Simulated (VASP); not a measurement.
A run of VASP 6.6.1 is set up as follows.

The input INCAR:

```
SYSTEM = Tl4Se3
ALGO = Normal
EDIFF = 1E-7
ENCUT = 520
GGA = CA
ISIF = 2
ISMEAR = -1
LASPH = .TRUE.
LCHARG = .FALSE.
LREAL = .FALSE.
LWAVE = .FALSE.
NBANDS = 44
NELM = 100
PREC = Accurate
SIGMA = 0.05
```

File KPOINTS:

```
k-points
0
G
  2 2 4
  0 0 0
```

Contents of POSCAR:

```
Tl4Se3
1.0
   -3.0397640000      6.1975050000      3.1547420000
    3.0502120000     -2.9831330000      6.0886920000
    3.0746860000      3.0944920000      0.0434430000
Se Tl
3 4
Direct
    0.1220103376      0.1302694273      0.4435569231
    0.1450912200      0.6818168132      0.9546315434
    0.6446573331      0.9111640970      0.1692997239
    0.9712250344      0.0257462412      0.0557433837
    0.0108940419      0.4557500230      0.5165064424
    0.4716119918      0.7690727621      0.6987010013
    0.4865934966      0.2295423155      0.2358860932
```

Potentials or basis: VASP PAW LDA potentials, release 64 (Se, Tl_d).

Run with:

```bash
$ cat potpaw_LDA.64/Se/POTCAR potpaw_LDA.64/Tl_d/POTCAR > POTCAR
$ mpirun -np 1 vasp_std > vasp.out
```

(1) What does it give for the band gap on the k mesh?

(2) Predict the largest force.

Answers

(1) zero (band 35 reaches 4.02 eV, above the bottom of band 36 at 3.65 eV).

(2) 2.825 eV/Å.

Caveat: the k points lie up to 0.44 Å⁻¹ apart; spin-orbit coupling is left out, which moves the levels of the heavy elements.

Run time: the LDA single point behind this (7 atoms in its input) took 3.5 min of wall time on one MPI rank of AMD EPYC 9R45. The host was shared with other jobs.
